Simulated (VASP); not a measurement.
# Ta (Fm-3m) in VASP: further runs, part 2 of 2

VASP 6.6.1.

## (3) Single point, PBE (volume scaled by 0.98)

INCAR

```
SYSTEM = Ta
PREC = Accurate
ENCUT = 500
EDIFF = 1E-6
ISMEAR = -1
SIGMA = 0.05
LREAL = .False.
LASPH = .True.
NELM = 120
ALGO = Normal
ISIF = 2
LWAVE = .False.
LCHARG = .False.
GGA = PE
NBANDS = 12
GGA_COMPAT = .False.
```

KPOINTS

```
Automatic mesh
0
Gamma
  14 14 14
  0 0 0
```

POSCAR

```
Ta
1.0
    0.0000000000      2.0971529807      2.0971529807
    2.0971529807      0.0000000000      2.0971529807
    2.0971529807      2.0971529807      0.0000000000
Ta
1
Direct
    0.0000000000      0.0000000000      0.0000000000
```

Potentials or basis: VASP PAW PBE potentials, release 64 (Ta_pv).

On the command line:

```
cat potpaw_PBE.64/Ta_pv/POTCAR > POTCAR
mpirun -np 1 vasp_std > vasp.out
```

OUTCAR:

```text
SYSTEM = Ta
   PREC = Accurate
   ENCUT = 500
   EDIFF = 1E-6
   ISMEAR = -1
   LREAL = .False.
   LASPH = .True.
   NELM = 120
   ISIF = 2
   GGA = PE

 ion  position               nearest neighbor table
   1  0.000  0.000  0.000-

  LATTYP: Found a face centered cubic cell.
 ALAT       =     4.1943059614

  Lattice vectors:

 A1 = (   0.0000000000,   2.0971529807,   2.0971529807)
 A2 = (   2.0971529807,   0.0000000000,   2.0971529807)
 A3 = (   2.0971529807,   2.0971529807,   0.0000000000)

Analysis of symmetry for initial positions (statically):
=====================================================================
 Subroutine PRICEL returns:
 Original cell was already a primitive cell.

 Routine SETGRP: Setting up the symmetry group for a
 face centered cubic supercell.

 Subroutine GETGRP returns: Found 48 space group operations
 (whereof 48 operations were pure point group operations)
 out of a pool of 48 trial point group operations.

The static configuration has the point symmetry O_h .

Analysis of symmetry for dynamics (positions and initial velocities):
=====================================================================
 Subroutine PRICEL returns:
 Original cell was already a primitive cell.

 Routine SETGRP: Setting up the symmetry group for a
 face centered cubic supercell.

 Subroutine GETGRP returns: Found 48 space group operations
 (whereof 48 operations were pure point group operations)
 out of a pool of 48 trial point group operations.

The dynamic configuration has the point symmetry O_h .

 Subroutine INISYM returns: Found 48 space group operations
 (whereof 48 operations are pure point group operations),
 and found     1 'primitive' translations

----------------------------------------------------------------------------------------

                                     Primitive cell

  volume of cell :      18.4468

  direct lattice vectors                    reciprocal lattice vectors
[... 106 lines left out ...]
  volume/ion in A,a.u.               =      18.45       124.48
  Fermi-wavevector in a.u.,A,eV,Ry     =   1.377946  2.603941 25.833870  1.898736
  Thomas-Fermi vector in A             =   2.503053
   LORBIT       =      0    0 simple, 1 ext, 2 COOP (PROOUT), +10 PAW based schemes
   GGA     = PE    functional components
   LHFCALC =     F    Hartree Fock is set to
   AEXX    =    0.0000 exact exchange contribution
   IVDW    =     0    specifies the selected vdW correction
   LEPSILON=     F    determine dielectric tensor
   LRPA    =     F    only Hartree local field effects (RPA)
 non-spin polarized calculation
  energy-cutoff  :      500.00
  volume of cell :       18.45
 maximum number of plane-waves:       489
 NGX is ok and might be reduce to    24
   NGX = 11   NGY = 11   NGZ = 11

 number of electron      11.0000001 magnetization

 Free energy of the ion-electron system (eV)
  ---------------------------------------------------
  ext. energy  EPLUGINS =         0.00000000
  ---------------------------------------------------
  free energy    TOTEN  =       -11.57281512 eV

  energy without entropy =      -11.56318933  energy(sigma->0) =      -11.56800223

 E-fermi :   5.6811     XC(G=0): -12.4994

 val. band max:        5.6467345173   @ k =  -0.0714   0.0714   0.0000
 cond. band min:       5.7168926877   @ k =   0.3571   0.1429   0.0000
 fundamental gap:      0.0701581704
 Fermi energy:         5.6810601277

 k-point     1 :       0.0000    0.0000    0.0000
  band No.  band energies     occupation
      1     -27.8899      2.00000
      2     -27.8899      2.00000
      3     -27.8899      2.00000
      4      -2.5327      2.00000
      5       6.1129      0.00035
      6       6.1129      0.00035
      7       6.1129      0.00035
      8       9.1845      0.00000
      9       9.1845      0.00000
     10      18.1845      0.00000
     11      19.8654      0.00000
     12      23.1281      0.00000
[... 331 lines left out ...]
 k-point    24 :       0.2857    0.1429    0.0000
  band No.  band energies     occupation
      1     -28.4405      2.00000
      2     -28.0374      2.00000
      3     -28.0267      2.00000
      4       0.0533      2.00000
      5       4.3442      2.00000
      6       6.2441      0.00003
      7       7.2023      0.00000
      8       8.4887      0.00000
      9      10.1913      0.00000
     10      19.7362      0.00000
     11      19.8954      0.00000
     12      22.7924      0.00000

 [... further k-points ...]
[... 5 lines left out ...]
  --------------------------------------------------------------------------------------
  -------------------------------------------------------------------------------------
  Total        0.4651556      0.4651556      0.4651556      0.0000000      0.0000000     -0.0000000
  in kB       40.4006660     40.4006660     40.4006660      0.0000000      0.0000000     -0.0000000
  external PRESSURE =      40.4006660 kB  Pullay stress =       0.0000000 kB

 VOLUME and BASIS-vectors are now :
 -----------------------------------------------------------------------------
  energy-cutoff  :      500.00
  volume of cell :       18.45
      direct lattice vectors                 reciprocal lattice vectors
     0.000000000  2.097152981  2.097152981    -0.238418468  0.238418468  0.238418468
     2.097152981  0.000000000  2.097152981     0.238418468 -0.238418468  0.238418468
     2.097152981  2.097152981  0.000000000     0.238418468  0.238418468 -0.238418468

 POSITION                                       TOTAL-FORCE (eV/Angst)
 -----------------------------------------------------------------------------------
      0.00000      0.00000      0.00000         0.000000      0.000000      0.000000
 -----------------------------------------------------------------------------------
    total drift:                               -0.000000      0.000000      0.000000

  FREE ENERGIE OF THE ION-ELECTRON SYSTEM (eV)
  ---------------------------------------------------
  free  energy   TOTEN  =       -11.5728151225 eV

  energy  without entropy=      -11.5631893314  energy(sigma->0) =      -11.56800223
```

Wall time 24 s (1 thread of Intel Xeon 8259CL, shared host); peak memory 0.15 GiB.

What came out:

```
Free energy : -11.5728 eV
Pressure    : 4.0 GPa
```

Levels at points of the mesh, in eV from the Fermi level:
```tsv
k point	band 2	band 3	band 4	band 5	band 6	band 7	band 8	band 9
(0.00, 0.00, 0.00)	-33.57	-33.57	-8.21	0.43	0.43	0.43	3.50	3.50
(0.50, 0.00, 0.00)	-33.71	-33.71	-4.70	0.20	0.20	0.73	5.90	5.90
(0.50, 0.50, 0.00)	-33.96	-33.96	-4.50	-3.44	2.98	5.88	6.60	6.60
```

Caveat: spin-orbit coupling is left out, which moves the levels of the heavy elements.

## (4) Single point, PBE (volume scaled by 1.02)

INCAR

```
SYSTEM = Ta
  PREC = Accurate
  ENCUT = 500
  EDIFF = 1E-6
  ISMEAR = -1
  SIGMA = 0.05
  LREAL = .False.
  LASPH = .True.
  NELM = 120
  ALGO = Normal
  ISIF = 2
  LWAVE = .False.
  LCHARG = .False.
  GGA = PE
  NBANDS = 12
  GGA_COMPAT = .False.
```

KPOINTS

```
regular mesh
0
Gamma
  14 14 14
  0 0 0
```

POSCAR

```
Ta
1.0
    0.0000000000      2.1253060445      2.1253060445
    2.1253060445      0.0000000000      2.1253060445
    2.1253060445      2.1253060445      0.0000000000
Ta
1
Direct
    0.0000000000      0.0000000000      0.0000000000
```

On the command line:

```
cat potpaw_PBE.64/Ta_pv/POTCAR > POTCAR
mpirun -np 1 vasp_std > vasp.out
```

Run time: 23 s. Hardware: 1 thread of Intel Xeon 8259CL, shared host; peak memory 0.15 GiB.

The run converged. Its results:

```yaml
Free_energy: -11.5734 eV
Pressure: -3.6 GPa
```

Levels at points of the mesh, in eV from the Fermi level:
| k point | band 1 | band 2 | band 3 | band 4 | band 5 | band 6 | band 7 | band 8 | band 9 | band 10 |
| --- | --- | --- | --- | --- | --- | --- | --- | --- | --- | --- |
| (0.00, 0.00, 0.00) | -33.72 | -33.72 | -33.72 | -8.04 | 0.45 | 0.45 | 0.45 | 3.35 | 3.35 | 12.39 |
| (0.50, 0.00, 0.00) | -34.66 | -33.84 | -33.84 | -4.53 | 0.23 | 0.23 | 0.60 | 5.61 | 5.61 | 9.69 |
| (0.50, 0.50, 0.00) | -34.60 | -34.06 | -34.06 | -4.27 | -3.24 | 2.76 | 5.60 | 6.27 | 6.27 | 10.86 |

Caveat: spin-orbit coupling is left out, which moves the levels of the heavy elements.

## (5) Single point, PBE (volume scaled by 1.06)

INCAR

```
SYSTEM = Ta
ALGO = Normal ; EDIFF = 1E-6
ENCUT = 500 ; GGA = PE
GGA_COMPAT = .FALSE. ; ISIF = 2
ISMEAR = -1 ; LASPH = .TRUE.
LCHARG = .FALSE. ; LREAL = .FALSE.
LWAVE = .FALSE. ; NBANDS = 12
NELM = 120 ; PREC = Accurate
SIGMA = 0.05
```

KPOINTS

```
k-points
0
G
  14 14 14
  0 0 0
```

POSCAR

```
Ta
1.0
    0.0000000000      2.1527323733      2.1527323733
    2.1527323733      0.0000000000      2.1527323733
    2.1527323733      2.1527323733      0.0000000000
Ta
1
Direct
    0.0000000000      0.0000000000      0.0000000000
```

On the command line:

```
cat potpaw_PBE.64/Ta_pv/POTCAR > POTCAR
mpirun -np 1 vasp_std > vasp.out
```

Wall time 26 s (1 thread of Intel Xeon 8259CL, shared host); peak memory 0.15 GiB.

Results (log left out):

```
Free energy : -11.5411 eV
Pressure    : -10.0 GPa
```

Levels at points of the mesh, in eV from the Fermi level:
```
           k point  band 1  band 2  band 3  band 4  band 5  band 6  band 7  band 8  band 9  band 10
(0.00, 0.00, 0.00)  -33.86  -33.86  -33.86   -7.87    0.45    0.45    0.45    3.21    3.21    12.28
(0.50, 0.00, 0.00)  -34.68  -33.97  -33.97   -4.38    0.26    0.26    0.49    5.34    5.34     9.17
(0.50, 0.50, 0.00)  -34.63  -34.16  -34.16   -4.07   -3.06    2.56    5.33    5.96    5.96    10.53
```

Caveat: spin-orbit coupling is left out, which moves the levels of the heavy elements.

## (6) Overview

```tsv
cell	gap on the mesh (eV)	pressure (GPa)
a = 2.986 Å, angles 60.0°, 1 atom	none	0.0
a = 2.966 Å, angles 60.0°, 1 atom	none	4.0
a = 3.006 Å, angles 60.0°, 1 atom	none	-3.6
a = 3.044 Å, angles 60.0°, 1 atom	none	-10.0
```

Alike in all rows: task single point; level PBE; potentials or basis VASP PAW PBE potentials, release 64 (Ta_pv); no spin polarisation; k mesh 14 × 14 × 14; cutoff (eV) 500; smearing fermi-dirac 0.05 eV.

Caveats: spin-orbit coupling is left out, which moves the levels of the heavy elements.

Total energies depend on the potentials used, so only differences within one code and one set of settings carry meaning.
